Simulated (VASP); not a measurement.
Wanted: the native input for a VASP 6.6.1 run.

- Task: single point
- Functional: PBE
- Dispersion: D3(BJ)
- Potentials or basis: VASP PAW PBE potentials, release 64 (Al, N)
- Cutoff: 600 eV
- k mesh: 6 × 6 × 4
- Occupations: gaussian, width 0.1 eV
- Spin: no spin polarisation
- Dipole correction: no
- Further INCAR settings: ALGO = Normal; EDIFF = 1e-06; NBANDS = 16

The structure of AlN lies in POSCAR:

```
AlN
1.0
    3.1130000000      0.0000000000      0.0000000000
   -1.5565000000      2.6959370820      0.0000000000
    0.0000000000      0.0000000000      4.9810000000
Al N
2 2
Direct
    0.3333333333      0.6666666667      0.0000000000
    0.6666666667      0.3333333333      0.5000000000
    0.3333333333      0.6666666667      0.3800000000
    0.6666666667      0.3333333333      0.8800000000
```

The input as run:

INCAR

```
SYSTEM = AlN
ALGO = Normal ; EDIFF = 1E-6
ENCUT = 600 ; GGA = PE
GGA_COMPAT = .False. ; ISIF = 2
ISMEAR = 0 ; IVDW = 12
LASPH = .True. ; LCHARG = .True.
LELF = .True. ; LREAL = .False.
LVHAR = .True. ; LWAVE = .False.
NBANDS = 16 ; NELM = 120
PREC = Accurate ; SIGMA = 0.1
```

KPOINTS

```
k-points
0
Gamma
  6 6 4
  0 0 0
```

Potentials or basis: VASP PAW PBE potentials, release 64 (Al, N).

Launch:

```sh
$ cat potpaw_PBE.64/Al/POTCAR potpaw_PBE.64/N/POTCAR > POTCAR
$ mpirun -np 1 vasp_std > vasp.out
```

Results of the run:

The pressure is -0.9 GPa, the largest force is 0.129 eV/Å and the band gap on the k mesh is 4.22 eV. The dispersion energy per atom is -0.268 eV.

Run time: 15 s on 1 thread of Intel Xeon 8481C, on a shared host, peak memory 0.19 GiB.
